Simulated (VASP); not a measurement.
# F (C2/c) in VASP: a series of runs

F is run at these levels: PBE+D3(BJ); tasks: single point.

Everything below comes from runs of VASP 6.6.1. Logs are shortened: lines on timing, memory, paths and dates and some standing lists are left out, and cuts for length are marked.

### Step 1. The cell of the first run

It takes space group C2/c (No. 15, monoclinic). The conventional cell has a = 5.921 Å, b = 3.742 Å, c = 7.102 Å, α = 90.00°, β = 91.04°, γ = 90.00°. Within 2.1 Å of F (site symmetry 1) lie 1 F at 1.59 Å.

### Step 2. Single point, PBE+D3(BJ) (atoms shifted along a free coordinate)

Contents of INCAR:

```
SYSTEM = F
ALGO     = Normal         ! electronic algorithm
EDIFF    = 1E-7           ! SCF threshold, eV
ENCUT    = 520            ! plane-wave cutoff, eV
GGA      = PE             ! functional
ISIF     = 2              ! what is computed and relaxed
ISMEAR   = 0              ! smearing method
IVDW     = 12             ! dispersion correction
LASPH    = .TRUE.         ! aspherical terms in the spheres
LCHARG   = .FALSE.        ! write CHGCAR
LREAL    = .FALSE.        ! projectors in reciprocal space
LWAVE    = .FALSE.        ! write WAVECAR
NBANDS   = 22             ! bands
NELM     = 80             ! most SCF steps
PREC     = Accurate       ! precision mode
SIGMA    = 0.05           ! smearing width, eV
```

Contents of KPOINTS:

```
k-points
0
G
  8 8 4
  0 0 0
```

Contents of POSCAR:

```
F
1.0
    2.9439803403     -1.8711787315      0.3106868837
    2.9439803403      1.8711787315      0.3106868837
   -0.8733179571      0.0000000000      7.0481604674
F
4
Direct
    0.9138648456      0.5855481450      0.1022680550
    0.4144518550      0.0861351544      0.3977319450
    0.0861351544      0.4144518550      0.8977319450
    0.5855481450      0.9138648456      0.6022680550
```

Potentials or basis: VASP PAW PBE potentials, release 64 (F).

Run with:

```
$ cat potpaw_PBE.64/F/POTCAR > POTCAR
$ mpirun -np 1 vasp_std > vasp.out
```

OUTCAR:

```text
SYSTEM = F
   EDIFF = 1E-7
   ENCUT = 520
   GGA = PE
   ISIF = 2
   ISMEAR = 0
   IVDW = 12
   LASPH = .TRUE.
   LREAL = .FALSE.
   NELM = 80
   PREC = Accurate
 IVDW          = 12

 ion  position               nearest neighbor table
   1  0.914  0.586  0.102-   3 1.59
   2  0.414  0.086  0.398-   4 1.59
   3  0.086  0.414  0.898-   1 1.59
   4  0.586  0.914  0.602-   2 1.59

  LATTYP: Found a base centered monoclinic cell.
 ALAT       =     5.9206575931
 B/A-ratio  =     0.6320847649
 C/A-ratio  =     1.1995389811
 COS(beta)  =    -0.0181341353

  Lattice vectors:

 A1 = (   2.9439803403,  -1.8711787315,   0.3106868837)
 A2 = (   2.9439803403,   1.8711787315,   0.3106868837)
 A3 = (  -0.8733179571,   0.0000000000,   7.0481604674)

Analysis of symmetry for initial positions (statically):
=====================================================================
 Subroutine PRICEL returns:
 Original cell was already a primitive cell.

 Routine SETGRP: Setting up the symmetry group for a
 base centered monoclinic supercell.

 Subroutine GETGRP returns: Found  4 space group operations
 (whereof  2 operations were pure point group operations)
 out of a pool of  4 trial point group operations.

The static configuration has the point symmetry S_2 .
 The point group associated with its full space group is C_2h.

Analysis of symmetry for dynamics (positions and initial velocities):
=====================================================================
 Subroutine PRICEL returns:
 Original cell was already a primitive cell.

 Routine SETGRP: Setting up the symmetry group for a
 base centered monoclinic supercell.

 Subroutine GETGRP returns: Found  4 space group operations
 (whereof  2 operations were pure point group operations)
 out of a pool of  4 trial point group operations.

The dynamic configuration has the point symmetry S_2 .
 The point group associated with its full space group is C_2h.

 Subroutine INISYM returns: Found  4 space group operations
 (whereof  2 operations are pure point group operations),
 and found     1 'primitive' translations

----------------------------------------------------------------------------------------

                                     Primitive cell

[... 90 lines left out ...]
   LSORBIT =      F    spin-orbit coupling
   LASPH  =      T    aspherical Exc in radial PAW
   ENCUT  =  520.0 eV  38.22 Ry    6.18 a.u.   6.51  6.51 13.21*2*pi/ulx,y,z
   NELM   =     80;   NELMIN=  2; NELMDL= -5     # of ELM steps
   EDIFF  = 0.1E-06   stopping-criterion for ELM
   LREAL  =      F    real-space projection
   EDIFFG = 0.1E-05   stopping-criterion for IOM
   NSW    =      0    number of steps for IOM
   IBRION =     -1    ionic relax: 0-MD 1-quasi-New 2-CG
   NFREE  =      0    steps in history (QN), initial steepest desc. (CG)
   ISIF   =      2    stress and relaxation
   ISYM   =      2    0-nonsym 1-usesym 2-fastsym
   POTIM  = 0.5000    time-step for ionic-motion
   TEBEG  =    0.0;   TEEND  =   0.0 temperature during run
   PSTRESS=    0.0 pullay stress
   NELECT =      28.0000    total number of electrons
   NUPDOWN=      -1.0000    fix difference up-down
   EMIN   =  10.00;   EMAX   =-10.00  energy-range for DOS
   EFERMI =   0.00;   METHOD = LEGACY
   ISMEAR =     0;   SIGMA  =   0.05  broadening in eV -4-tet -1-fermi 0-gaus
   EFERMI_NEDOS =   21; number of points for ismear=-14 and -15
   IALGO  =     38    algorithm
   IMIX   =      4    mixing-type and parameters
     AMIX     =   0.40;   BMIX     =  1.00
     AMIX_MAG =   1.60;   BMIX_MAG =  1.00
  volume/ion in A,a.u.               =      19.67       132.72
  Fermi-wavevector in a.u.,A,eV,Ry     =   1.160187  2.192436 18.313915  1.346035
  Thomas-Fermi vector in A             =   2.296772
   LORBIT       =      0    0 simple, 1 ext, 2 COOP (PROOUT), +10 PAW based schemes
   GGA     = PE    functional components
   LHFCALC =     F    Hartree Fock is set to
   AEXX    =    0.0000 exact exchange contribution
   IVDW    =    12    specifies the selected vdW correction
   LEPSILON=     F    determine dielectric tensor
   LRPA    =     F    only Hartree local field effects (RPA)
 non-spin polarized calculation
 Gauss-broadening in eV      SIGMA  =   0.05
  energy-cutoff  :      520.00
  volume of cell :       78.67
 maximum number of plane-waves:      2135
 NGX is ok and might be reduce to    28

 number of electron      27.9999980 magnetization

 Free energy of the ion-electron system (eV)
  ---------------------------------------------------
  ext. energy  EPLUGINS =         0.00000000
  ---------------------------------------------------
  free energy    TOTEN  =        -6.70426673 eV

  energy without entropy =       -6.70426673  energy(sigma->0) =       -6.70426673

 E-fermi :  -6.4219     XC(G=0):  -6.8724

 val. band max:       -6.6367594571   @ k =   0.0000   0.0000   0.0000
 cond. band min:      -5.1861243903   @ k =   0.0000   0.0000   0.0000
 fundamental gap:      1.4506350669
 Fermi energy:        -6.4219463337

 k-point     1 :       0.0000    0.0000    0.0000
  band No.  band energies     occupation
      1     -29.1734      2.00000
      2     -29.0525      2.00000
      3     -25.5372      2.00000
      4     -25.3130      2.00000
      5     -11.6928      2.00000
      6     -11.2074      2.00000
[... 589 lines left out ...]
     21      10.7441      0.00000
     22      11.4956      0.00000

 [... further k-points ...]

------------------------ aborting loop because EDIFF is reached ----------------------------------------

 Edisp (eV)   -0.09316

 E8    (eV) :    -0.0198

  FORCE on cell =-STRESS in cart. coord.  units (eV):
  Direction    XX          YY          ZZ          XY          YZ          ZX
  --------------------------------------------------------------------------------------
  -------------------------------------------------------------------------------------
  Total      -0.44499    -2.19256    -9.04135     0.00000     0.00000     1.10464
  in kB      -9.06279   -44.65438  -184.13891     0.00000     0.00000    22.49741
  external pressure =      -79.29 kB  Pullay stress =        0.00 kB

 VOLUME and BASIS-vectors are now :
 -----------------------------------------------------------------------------
  energy-cutoff  :      520.00
  volume of cell :       78.67
      direct lattice vectors                 reciprocal lattice vectors
     2.943980340 -1.871178731  0.310686884     0.167645904 -0.267211246  0.020772538
     2.943980340  1.871178731  0.310686884     0.167645904  0.267211246  0.020772538
    -0.873317957  0.000000000  7.048160467    -0.014779852  0.000000000  0.140049662

 POSITION                                       TOTAL-FORCE (eV/Angst)
 -----------------------------------------------------------------------------------
      4.32493     -0.61434      1.18665         0.364950     -1.297347     -2.874529
      1.12637     -0.61434      2.95880        -0.364950     -1.297347      2.874529
      0.68971      0.61434      6.48288        -0.364950      1.297347      2.874529
      3.88827      0.61434      4.71073         0.364950      1.297347     -2.874529
 -----------------------------------------------------------------------------------
    total drift:                                0.000000      0.000000      0.000000

  FREE ENERGIE OF THE ION-ELECTRON SYSTEM (eV)
  ---------------------------------------------------
  free  energy   TOTEN  =        -6.7974292375 eV

  energy  without entropy=       -6.7974292375  energy(sigma->0) =       -6.79742924
```

Run time: 66 s. Hardware: 1 thread of Intel Xeon 6975P-C (Granite Rapids), shared host; peak memory 0.24 GiB.

Results:

```
Free energy                : -6.7974 eV
Pressure                   : -7.9 GPa
Largest force              : 3.175 eV/Å
Band gap on the k mesh     : 1.45 eV
Dispersion energy per atom : -0.023 eV
```

Forces in eV/Å, atoms in the order of the input:
```
F    0.365 -1.297 -2.875
F   -0.365 -1.297  2.875
F   -0.365  1.297  2.875
F    0.365  1.297 -2.875
```

Levels at points of the mesh, in eV from the valence-band top:
| k point | band 11 | band 12 | band 13 | band 14 | band 15 | band 16 | band 17 | band 18 |
| --- | --- | --- | --- | --- | --- | --- | --- | --- |
| (0.00, 0.00, 0.00) | -0.31 | -0.06 | -0.02 | 0.00 | 1.45 | 2.03 | 9.25 | 11.85 |
| (0.50, 0.00, 0.00) | -0.27 | -0.27 | -0.09 | -0.08 | 1.82 | 1.82 | 13.11 | 13.12 |
| (0.50, 0.50, 0.00) | -0.43 | -0.38 | -0.05 | -0.04 | 1.57 | 2.00 | 13.22 | 14.09 |
| (0.00, 0.00, 0.50) | -0.18 | -0.18 | -0.03 | -0.03 | 1.74 | 1.74 | 10.06 | 10.06 |
| (0.50, 0.00, 0.50) | -0.22 | -0.20 | -0.07 | -0.06 | 1.79 | 1.79 | 13.65 | 13.69 |
| (0.50, 0.50, 0.50) | -0.23 | -0.23 | -0.22 | -0.22 | 1.79 | 1.79 | 13.71 | 13.71 |

Caveat: the cell differs from its parent crystal (atoms shifted along a free coordinate); the stress differs along the axes, from -18 to -1 GPa; forces of over 1 eV/Å act on the atoms, so gaps and moduli don't describe the material at rest. A k mesh can miss the band edges.

(Continued in part 2 of 2.)
